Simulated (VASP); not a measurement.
**Si: single point with LDA**

Si:

```xyz
2
Lattice="2.4440 0.0000 0.0000 -1.2220 2.1166 0.0000 0.0000 0.0000 4.1520" Properties=species:S:1:pos:R:3 pbc="T T T"
Si    0.0000    1.4110    1.0380
Si    1.2220    0.7055    3.1140
```

This isn't the form of Si at room conditions, which is diamond.

| Property | Result |
| --- | --- |
| Program | VASP 6.6.1 |
| Task | single point |
| Functional | LDA |
| Potentials or basis | VASP PAW LDA potentials, release 64 (Si) |
| Cutoff | 400 eV |
| k mesh | 16 × 16 × 9 |
| Occupations | fermi-dirac, width 0.05 eV |
| Spin | no spin polarisation |
| Dipole correction | no |
| k mesh for the DOS | 24 × 24 × 14 |
| Occupations for the DOS | tetrahedron |
| Further INCAR settings | ALGO = Normal; EDIFF = 1e-06 |

- Valence electrons inside the program's atomic spheres: Si 1.71

Levels at points of the mesh, in eV from the Fermi level:
| k point | band 1 | band 2 | band 3 | band 4 | band 5 | band 6 | band 7 | band 8 |
| --- | --- | --- | --- | --- | --- | --- | --- | --- |
| (0.00, 0.00, 0.00) | -17.41 | -9.21 | -9.20 | 11.35 | 11.35 | 11.80 | 11.80 | 11.80 |
| (0.50, 0.00, 0.00) | -9.61 | -9.48 | -2.24 | -1.96 | -0.98 | -0.95 | 4.82 | 7.18 |
| (0.00, 0.00, 0.50) | -15.32 | -15.32 | 0.57 | 0.57 | 12.77 | 12.77 | 12.77 | 12.78 |
| (0.50, 0.00, 0.50) | -8.05 | -8.05 | -6.92 | -6.92 | 6.58 | 6.58 | 6.76 | 6.76 |

It took 34 s on 1 thread of Intel(R) Xeon(R) Processor (Emerald Rapids) (shared host), peak memory 0.16 GiB.
